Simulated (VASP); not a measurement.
Set up this calculation in VASP 6.6.1, as the native input.

```yaml
Task: single point
Functional: PBE
Potentials_or_basis: VASP PAW PBE potentials, release 64 (Al, N)
Cutoff: 600 eV
k_mesh: 4 × 4 × 4
Occupations: gaussian, width 0.2 eV
Spin: no spin polarisation
Dipole_correction: no
Further_INCAR_settings: ALGO = Normal; EDIFF = 1e-06; NBANDS = 22
```

The structure of Al4N3 lies in POSCAR:

```
Al4N3
1.0
    4.3841050185      0.0000000000      0.0000000000
    0.0000000000      4.3841050185      0.0000000000
    0.0000000000      0.0000000000      4.3841050185
Al N
4 3
Direct
    0.7463827416      0.7463827416      0.7463827416
    0.2536172584      0.2536172584      0.7463827416
    0.2536172584      0.7463827416      0.2536172584
    0.7463827416      0.2536172584      0.2536172584
    0.0000000000      0.0000000000      0.5000000000
    0.5000000000      0.0000000000      0.0000000000
    0.0000000000      0.5000000000      0.0000000000
```

The cell was generated, and may not be a known phase.

These files were run (other wordings do the same):

INCAR

```
PREC     = Accurate       # precision mode
ENCUT    = 600            # plane-wave cutoff, eV
EDIFF    = 1E-6           # SCF threshold, eV
ISMEAR   = 0              # smearing method
SIGMA    = 0.2            # smearing width, eV
LREAL    = False          # projectors in reciprocal space
LASPH    = True           # aspherical terms in the spheres
NELM     = 120            # most SCF steps
ALGO     = Normal         # electronic algorithm
ISIF     = 2              # what is computed and relaxed
LWAVE    = False          # write WAVECAR
LCHARG   = False          # write CHGCAR
GGA      = PE             # functional
NBANDS   = 22             # bands
GGA_COMPAT= False
```

KPOINTS

```
regular mesh
0
Gamma
  4 4 4
```

Potentials or basis: VASP PAW PBE potentials, release 64 (Al, N).

Run with:

```console
$ cat potpaw_PBE.64/Al/POTCAR potpaw_PBE.64/N/POTCAR > POTCAR
$ mpirun -np 1 vasp_std > vasp.out
```

It gave:

```yaml
Pressure: -0.6 GPa
Largest_force: 0.020 eV/Å
Band_gap_on_the_k_mesh: zero (an odd number of electrons rules out a gap without spin polarisation)
```

Caveat: an odd number of electrons without spin polarisation forces a metal; a magnetic or distorted state may lie lower.

Wall time 20 s on 1 thread of Intel(R) Xeon(R) Processor (Emerald Rapids) (shared host), peak memory 0.2 GiB.
